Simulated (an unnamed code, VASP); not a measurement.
# W in VASP and in the unnamed code

The input INCAR:

```
SYSTEM = W
PREC = Accurate
ENCUT = 520
EDIFF = 1E-6
ISMEAR = 0
SIGMA = 0.15
LREAL = .False.
LASPH = .True.
NELM = 100
ALGO = Normal
ISIF = 2
LWAVE = .False.
LCHARG = .False.
GGA = PS
NBANDS = 13
```

File KPOINTS:

```
regular mesh
0
Gamma
  20 20 20
  0 0 0
```

File POSCAR:

```
W
1.0
   -1.5174350000      1.5174350000      1.5573675000
    1.5174350000     -1.5174350000      1.5573675000
    1.5174350000      1.5174350000     -1.5573675000
W
1
Direct
    0.0000000000      0.0000000000      0.0000000000
```

Input for the unnamed code:

```yaml
crystal:
  lattice:
    - [-1.517435, 1.517435, 1.5573675]
    - [1.517435, -1.517435, 1.5573675]
    - [1.517435, 1.517435, -1.5573675]
  atoms:
    - { symbol: W, position: [0.0, 0.0, 0.0] }
basis:
  ecutwfc: 420
kpoints:
  mp_grid: { grid: [20, 20, 20] }
hamiltonian:
  xc: pbesol
scf:
  occupations: { method: gaussian, width: 0.15 }
output:
  forces: true
  stress: true
  eigenvalues: true
```

Change from the starting cell: strain -0.050 along x and y, -0.025 along z, atoms carried along.

Alike in both runs: task single point; functional PBEsol; k mesh 20 × 20 × 20; occupations gaussian, width 0.15 eV; no spin polarisation.

|  | VASP | unnamed code |
| --- | --- | --- |
| version | VASP 6.6.1 | unnamed code |
| potentials or method | VASP PAW PBE potentials, release 64 (W_sv) | scalar-relativistic, plane waves, PAW |
| plane-wave cutoff (eV) | 520 | 420 |
| valence electrons in the cell | 14 | 14 |

```csv
,VASP,unnamed code,unnamed code less VASP
gap on the k mesh at the Fermi level (eV),none,none,-
pressure (GPa),36.2,35.0,-1.26
"traceless stress, the component that is largest in VASP (GPa)",-7.18,-7.16,+0.024
```

VASP's potentials were made for PBE, not for PBEsol. A gap of «none» marks a metal or a gap that the smearing closes. Both programs put the cell under a high pressure, so it lies far from rest at this level. The functional is the same, so the differences come from potentials, cutoffs and numerics.

Neither program's run includes spin-orbit coupling.

Run times:

- unnamed code: 3.4 s of wall time on 1 thread of an Intel Xeon Platinum 8488C (Sapphire Rapids), started by `dft run input.yaml --threads 1 --pin off --max-ram 2560MiB --backend cpu --events-out ev --progress --plain --runs-dir out`.

Each run was timed once on a host shared with other jobs, which can slow it. A time includes anything else that the run computed. The unnamed code was a development build.
